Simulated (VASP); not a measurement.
# CoSi (P2_13) in VASP: relaxation of the atoms with PBEsol

Aim: the relaxation of the atoms of CoSi with PBEsol.

Everything below comes from runs of VASP 6.6.1. Logs are shortened: lines on timing, memory, paths and dates and some standing lists are left out, and cuts for length are marked.

## 1. The cell of the first run

Symmetry: P2_13, No. 198, cubic system. The conventional cell has a = 4.527 Å, b = 4.527 Å, c = 4.527 Å, α = 90.00°, β = 90.00°, γ = 90.00°. Within 3.1 Å of Co (site symmetry 3) lie 7 Si at 2.36 to 2.50 Å and 6 Co at 2.78 Å. Within 3.1 Å of Si (site symmetry 3) lie 7 Co at 2.36 to 2.50 Å and 6 Si at 2.80 Å.

## 2. Relaxation of the atoms, PBEsol (11.60 Å³/atom)

The input, INCAR:

```
ALGO     = Fast           # electronic algorithm
EDIFF    = 1E-7           # SCF threshold, eV
EDIFFG   = -0.01          # ionic threshold
ENCUT    = 520            # plane-wave cutoff, eV
GGA      = PS             # functional
IBRION   = 2              # ionic algorithm
ISIF     = 2              # what is computed and relaxed
ISMEAR   = 0              # smearing method
LASPH    = True           # aspherical terms in the spheres
LCHARG   = False          # write CHGCAR
LREAL    = False          # projectors in reciprocal space
LWAVE    = False          # write WAVECAR
NELM     = 80             # most SCF steps
NSW      = 50             # ionic steps
PREC     = Accurate       # precision mode
SIGMA    = 0.1            # smearing width, eV
```

The input, KPOINTS:

```
k-points
0
Gamma
  8 8 8
```

The input, POSCAR:

```
CoSi
1.0
    4.5274004754      0.0000000000      0.0000000000
    0.0000000000      4.5274004754      0.0000000000
    0.0000000000      0.0000000000      4.5274004754
Co Si
4 4
Direct
    0.1429957551      0.1429957551      0.1429957551
    0.3570042449      0.8570042449      0.6429957551
    0.6429957551      0.3570042449      0.8570042449
    0.8570042449      0.6429957551      0.3570042449
    0.8424401126      0.8424401126      0.8424401126
    0.6575598874      0.1575598874      0.3424401126
    0.3424401126      0.6575598874      0.1575598874
    0.1575598874      0.3424401126      0.6575598874
```

Potentials or basis: VASP PAW PBE potentials, release 64 (Co, Si).

On the command line:

```
$ cat potpaw_PBE.64/Co/POTCAR potpaw_PBE.64/Si/POTCAR > POTCAR
$ mpirun -np 1 vasp_std > vasp.out
```

OUTCAR:

```text
EDIFF = 1E-7
   EDIFFG = -0.01
   ENCUT = 520
   GGA = PS
   IBRION = 2
   ISIF = 2
   ISMEAR = 0
   LASPH = True
   LREAL = False
   NELM = 80
   NSW = 50
   PREC = Accurate

 ion  position               nearest neighbor table
   1  0.143  0.143  0.143-   5 2.36   6 2.38   7 2.38   8 2.38   7 2.50   8 2.50   6 2.50   3 2.78
                             4 2.78   2 2.78   2 2.78   4 2.78   3 2.78
   2  0.357  0.857  0.643-   6 2.36   5 2.38   7 2.38   8 2.38   7 2.50   8 2.50   5 2.50   1 2.78
                             1 2.78   3 2.78   3 2.78   4 2.78   4 2.78
   3  0.643  0.357  0.857-   7 2.36   6 2.38   5 2.38   8 2.38   8 2.50   6 2.50   5 2.50   1 2.78
                             4 2.78   2 2.78   2 2.78   4 2.78   1 2.78
   4  0.857  0.643  0.357-   8 2.36   6 2.38   7 2.38   5 2.38   6 2.50   5 2.50   7 2.50   1 2.78
                             3 2.78   2 2.78   1 2.78   2 2.78   3 2.78
   5  0.842  0.842  0.842-   1 2.36   2 2.38   3 2.38   4 2.38   3 2.50   4 2.50   2 2.50   6 2.80
                             7 2.80   8 2.80   6 2.80   8 2.80   7 2.80
   6  0.658  0.158  0.342-   2 2.36   1 2.38   3 2.38   4 2.38   3 2.50   4 2.50   1 2.50   8 2.80
                             5 2.80   5 2.80   7 2.80   7 2.80   8 2.80
   7  0.342  0.658  0.158-   3 2.36   2 2.38   1 2.38   4 2.38   4 2.50   2 2.50   1 2.50   8 2.80
                             5 2.80   8 2.80   6 2.80   6 2.80   5 2.80
   8  0.158  0.342  0.658-   4 2.36   2 2.38   3 2.38   1 2.38   2 2.50   1 2.50   3 2.50   7 2.80
                             5 2.80   7 2.80   5 2.80   6 2.80   6 2.80

  LATTYP: Found a simple cubic cell.
 ALAT       =     4.5274004754

  Lattice vectors:

 A1 = (   4.5274004754,   0.0000000000,   0.0000000000)
 A2 = (   0.0000000000,   4.5274004754,   0.0000000000)
 A3 = (   0.0000000000,   0.0000000000,   4.5274004754)

Analysis of symmetry for initial positions (statically):
=====================================================================
 Subroutine PRICEL returns:
 Original cell was already a primitive cell.

 Routine SETGRP: Setting up the symmetry group for a
 simple cubic supercell.

 Subroutine GETGRP returns: Found 12 space group operations
 (whereof  3 operations were pure point group operations)
 out of a pool of 48 trial point group operations.

The static configuration has the point symmetry C_3 .
 The point group associated with its full space group is T   .

Analysis of symmetry for dynamics (positions and initial velocities):
=====================================================================
 Subroutine PRICEL returns:
 Original cell was already a primitive cell.

 Routine SETGRP: Setting up the symmetry group for a
 simple cubic supercell.

 Subroutine GETGRP returns: Found 12 space group operations
 (whereof  3 operations were pure point group operations)
 out of a pool of 48 trial point group operations.

The dynamic configuration has the point symmetry C_3 .
 The point group associated with its full space group is T   .

 Subroutine INISYM returns: Found 12 space group operations
 (whereof  3 operations are pure point group operations),
 and found     1 'primitive' translations

----------------------------------------------------------------------------------------

                                     Primitive cell

  volume of cell :      92.7997

  direct lattice vectors                    reciprocal lattice vectors
     4.527400475  0.000000000  0.000000000     0.220877302  0.000000000  0.000000000
     0.000000000  4.527400475  0.000000000     0.000000000  0.220877302  0.000000000
     0.000000000  0.000000000  4.527400475     0.000000000  0.000000000  0.220877302

  length of vectors
     4.527400475  4.527400475  4.527400475     0.220877302  0.220877302  0.220877302

  position of ions in fractional coordinates (direct lattice)
     0.142995755  0.142995755  0.142995755
     0.357004245  0.857004245  0.642995755
     0.642995755  0.357004245  0.857004245
     0.857004245  0.642995755  0.357004245
     0.842440113  0.842440113  0.842440113
     0.657559887  0.157559887  0.342440113
     0.342440113  0.657559887  0.157559887
     0.157559887  0.342440113  0.657559887

  ion indices of the primitive-cell ions
   primitive index   ion index
                 1           1
                 2           2
                 3           3
                 4           4
                 5           5
                 6           6
                 7           7
                 8           8

----------------------------------------------------------------------------------------

 KPOINTS: k-points

Automatic generation of k-mesh.
 Grid dimensions read from file:
 generate k-points for:    8    8    8

 Generating k-lattice:

  Cartesian coordinates                     Fractional coordinates (reciprocal lattice)
     0.027609663  0.000000000  0.000000000     0.125000000  0.000000000  0.000000000
     0.000000000  0.027609663  0.000000000     0.000000000  0.125000000  0.000000000
     0.000000000  0.000000000  0.027609663     0.000000000  0.000000000  0.125000000

  Length of vectors
     0.027609663  0.027609663  0.027609663

  Shift w.r.t. Gamma in fractional coordinates (k-lattice)
     0.000000000  0.000000000  0.000000000

 Subroutine IBZKPT returns following result:
 ===========================================

 Found     45 irreducible k-points:

 Following reciprocal coordinates:
            Coordinates               Weight
  0.000000  0.000000  0.000000      1.000000
  0.125000  0.000000  0.000000      6.000000
  0.250000  0.000000  0.000000      6.000000
  0.375000  0.000000  0.000000      6.000000
  0.500000  0.000000  0.000000      3.000000
  0.125000  0.125000  0.000000     12.000000
[... 16 lines left out ...]
  0.250000  0.125000  0.125000     24.000000
  0.375000  0.125000  0.125000     24.000000
 [... further k-points ...]
   k-points           NKPTS =     45   k-points in BZ     NKDIM =     45   number of bands    NBANDS=     31
   number of dos      NEDOS =    301   number of ions     NIONS =      8
   total plane-waves  NPLWV =  46656
   dimension x,y,z NGX =    36 NGY =   36 NGZ =   36
   dimension x,y,z NGXF=    72 NGYF=   72 NGZF=   72
   ions per type =               4   4
   NGX,Y,Z   is equivalent  to a cutoff of  13.22, 13.22, 13.22 a.u.
   NGXF,Y,Z  is equivalent  to a cutoff of  26.44, 26.44, 26.44 a.u.
 SYSTEM =  unknown system
   PREC   = accura    normal or accurate (medium, high low for compatibility)
   ISTART =      0    job   : 0-new  1-cont  2-samecut
   ICHARG =      2    charge: 1-file 2-atom 10-const
   ISPIN  =      1    spin polarized calculation?
   LNONCOLLINEAR =      F non collinear calculations
   LSORBIT =      F    spin-orbit coupling
   LASPH  =      T    aspherical Exc in radial PAW
   ENCUT  =  520.0 eV  38.22 Ry    6.18 a.u.   8.42  8.42  8.42*2*pi/ulx,y,z
   NELM   =     80;   NELMIN=  2; NELMDL= -5     # of ELM steps
   EDIFF  = 0.1E-06   stopping-criterion for ELM
   LREAL  =      F    real-space projection
   EDIFFG = -.1E-01   stopping-criterion for IOM
   NSW    =     50    number of steps for IOM
   IBRION =      2    ionic relax: 0-MD 1-quasi-New 2-CG
   NFREE  =      1    steps in history (QN), initial steepest desc. (CG)
   ISIF   =      2    stress and relaxation
   ISYM   =      2    0-nonsym 1-usesym 2-fastsym
   POTIM  = 0.5000    time-step for ionic-motion
   TEBEG  =    0.0;   TEEND  =   0.0 temperature during run
   PSTRESS=    0.0 pullay stress
   NELECT =      52.0000    total number of electrons
   NUPDOWN=      -1.0000    fix difference up-down
   EMIN   =  10.00;   EMAX   =-10.00  energy-range for DOS
   EFERMI =   0.00;   METHOD = LEGACY
   ISMEAR =     0;   SIGMA  =   0.10  broadening in eV -4-tet -1-fermi 0-gaus
   EFERMI_NEDOS =   21; number of points for ismear=-14 and -15
   IALGO  =     68    algorithm
   IMIX   =      4    mixing-type and parameters
     AMIX     =   0.40;   BMIX     =  1.00
     AMIX_MAG =   1.60;   BMIX_MAG =  1.00
  volume/ion in A,a.u.               =      11.60        78.28
  Fermi-wavevector in a.u.,A,eV,Ry     =   1.349668  2.550503 24.784433  1.821604
  Thomas-Fermi vector in A             =   2.477236
   LORBIT       =      0    0 simple, 1 ext, 2 COOP (PROOUT), +10 PAW based schemes
   GGA     = PS    functional components
   LHFCALC =     F    Hartree Fock is set to
   AEXX    =    0.0000 exact exchange contribution
   IVDW    =     0    specifies the selected vdW correction
   LEPSILON=     F    determine dielectric tensor
   LRPA    =     F    only Hartree local field effects (RPA)
 conjugate gradient relaxation of ions
 non-spin polarized calculation
 RMM-DIIS sequential band-by-band and
 Gauss-broadening in eV      SIGMA  =   0.10
  energy-cutoff  :      520.00
  volume of cell :       92.80
 maximum number of plane-waves:      2522
 NGX is ok and might be reduce to    36
   NGX = 17   NGY = 17   NGZ = 17

--------------------------------------- Ionic step        1  -------------------------------------------

 number of electron      52.0000007 magnetization

 Free energy of the ion-electron system (eV)
  ---------------------------------------------------
  ext. energy  EPLUGINS =         0.00000000
  ---------------------------------------------------
  free energy    TOTEN  =       -59.30420256 eV

  energy without entropy =      -59.29610775  energy(sigma->0) =      -59.30015515

------------------------ aborting loop because EDIFF is reached ----------------------------------------

  FORCE on cell =-STRESS in cart. coord.  units (eV):
  Direction    XX          YY          ZZ          XY          YZ          ZX
  --------------------------------------------------------------------------------------
  -------------------------------------------------------------------------------------
  Total      -10.6787440    -10.6787440    -10.6787440      0.0000000      0.0000000      0.0000000
  in kB     -184.3673531   -184.3673531   -184.3673531      0.0000000      0.0000000      0.0000000
  external PRESSURE =    -184.3673531 kB  Pullay stress =       0.0000000 kB
[... 153 lines left out ...]
  energy  without entropy=      -59.2994800749  energy(sigma->0) =      -59.30363170

--------------------------------------- Ionic step        5  -------------------------------------------

 number of electron      51.9999978 magnetization

 Free energy of the ion-electron system (eV)
  ---------------------------------------------------
  ext. energy  EPLUGINS =         0.00000000
  ---------------------------------------------------
  free energy    TOTEN  =       -59.30783907 eV

  energy without entropy =      -59.29953422  energy(sigma->0) =      -59.30368665

 E-fermi :  11.0552     XC(G=0): -12.6470

 val. band max:       11.0272046987   @ k =   0.1250   0.1250   0.1250
 cond. band min:      11.1517076314   @ k =   0.5000   0.3750   0.3750
 fundamental gap:      0.1245029327
 Fermi energy:        11.0551511894

 k-point     1 :       0.0000    0.0000    0.0000
  band No.  band energies     occupation
      1      -2.0985      2.00000
      2       3.1745      2.00000
      3       3.1745      2.00000
      4       3.1745      2.00000
      5       5.8432      2.00000
      6       5.8432      2.00000
[... 805 lines left out ...]
     30      12.8530      0.00000
     31      13.6372      0.00000

 [... further k-points ...]
[... 5 lines left out ...]
  --------------------------------------------------------------------------------------
  -------------------------------------------------------------------------------------
  Total      -10.4360918    -10.4360918    -10.4360918      0.0000000     -0.0000000      0.0000000
  in kB     -180.1779901   -180.1779901   -180.1779901      0.0000000     -0.0000000      0.0000000
  external PRESSURE =    -180.1779901 kB  Pullay stress =       0.0000000 kB
[... 23 lines left out ...]
  FREE ENERGIE OF THE ION-ELECTRON SYSTEM (eV)
  ---------------------------------------------------
  free  energy   TOTEN  =       -59.3078390733 eV

  energy  without entropy=      -59.2995342201  energy(sigma->0) =      -59.30368665

 reached required accuracy - stopping structural energy minimisation
```

Wall time 8.3 min (1 thread of Oxide Virtual Turin-like, shared host); peak memory 0.24 GiB.

Results:

| Property | Result |
| --- | --- |
| Free energy | -59.3078 eV |
| Energy gained by relaxing | 0.5 meV/atom |
| Ionic steps | 5 |
| Pressure after relaxing | -18.0 GPa |
| Band gap on the k mesh | zero (bands 26 and 27 overlap by 0.19 eV) |

The path:
```
step  energy change (eV)  largest force (eV/Å)  pressure (GPa)
   1              0.0000                0.0780          -18.44
   2             -0.0015                0.0631          -18.33
   3             -0.0032                0.0342          -18.07
   4             -0.0036                0.0111          -18.04
   5             -0.0036                0.0018          -18.02
```

Final structure:
```cif
data_structure
_symmetry_space_group_name_H-M 'P 1'
_symmetry_Int_Tables_number 1
_cell_length_a 4.5274
_cell_length_b 4.5274
_cell_length_c 4.5274
_cell_angle_alpha 90.000
_cell_angle_beta 90.000
_cell_angle_gamma 90.000
_cell_volume 92.80
loop_
_atom_site_label
_atom_site_type_symbol
_atom_site_fract_x
_atom_site_fract_y
_atom_site_fract_z
_atom_site_occupancy
Co1 Co 0.14065 0.14065 0.14065 1
Co2 Co 0.35935 0.85935 0.64065 1
Co3 Co 0.64065 0.35935 0.85935 1
Co4 Co 0.85935 0.64065 0.35935 1
Si1 Si 0.84158 0.84158 0.84158 1
Si2 Si 0.65842 0.15842 0.34158 1
Si3 Si 0.34158 0.65842 0.15842 1
Si4 Si 0.15842 0.34158 0.65842 1
```

Levels at points of the mesh, in eV from the Fermi level:
```
           k point  band 24  band 25  band 26  band 27  band 28  band 29
(0.00, 0.00, 0.00)    -0.73    -0.03    -0.03    -0.03     2.22     2.22
(0.50, 0.00, 0.00)    -0.63    -0.45    -0.45     0.91     0.91     1.27
(0.50, 0.50, 0.00)    -0.94    -0.04    -0.04     0.49     0.49     1.76
(0.50, 0.50, 0.50)    -1.13    -0.22    -0.22    -0.22    -0.22     4.95
```

Caveat: the PAW data sets were made with another functional, which shifts forces and pressure a little; the run has no spin polarisation. Spin polarisation is off, so any magnetic state and its effect on volume and gap are missing.
